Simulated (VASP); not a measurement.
Here is a VASP 6.6.1 calculation.

INCAR

```
  PREC = Accurate
  ENCUT = 520
  EDIFF = 1E-8
  ISMEAR = 0
  SIGMA = 0.01
  LREAL = False
  LASPH = True
  NELM = 80
  ALGO = Normal
  ISIF = 2
  LWAVE = False
  LCHARG = False
  GGA = PE
  IBRION = 8
  NSW = 1
  LEPSILON = True
```

File KPOINTS:

```
Automatic mesh
0
Gamma
  12 12 4
```

Contents of POSCAR:

```
BN
1.0
    2.5039900000      0.0000000000      0.0000000000
   -1.2519950000      2.1685189508      0.0000000000
    0.0000000000      0.0000000000      6.6612000000
B N
2 2
Direct
    0.3333333333      0.6666666667      0.2500000000
    0.6666666667      0.3333333333      0.7500000000
    0.3333333333      0.6666666667      0.7500000000
    0.6666666667      0.3333333333      0.2500000000
```

Potentials or basis: VASP PAW PBE potentials, release 64 (B, N).

The run is started by

```console
$ cat potpaw_PBE.64/B/POTCAR potpaw_PBE.64/N/POTCAR > POTCAR
$ mpirun -np 1 vasp_std > vasp.out
```

**Question.** Estimate the electronic dielectric tensor (diagonal).

**Answer.** 4.74, 4.74, 2.68.

**Question.** Estimate the Born charges (mean of the diagonal).

**Answer.** B +2.05; N -2.05 e.

**Question.** Predict the highest phonon frequency at Γ, LO-TO splitting left out.

**Answer.** 1357 cm⁻¹.

Phonon frequencies in cm⁻¹ (negative: imaginary):
| q point | frequencies |
| --- | --- |
| (0.000, 0.000, 0.000) | 0 0 0 42 42 119 745 796 1357 1357 1357 1357 |

Caveat: the cell stands under pressure or tension, which shifts response properties.

Run time: the PBE phonon run behind this took 11 min on one MPI rank of Intel Xeon 8481C. The host was shared, so the time is rough.
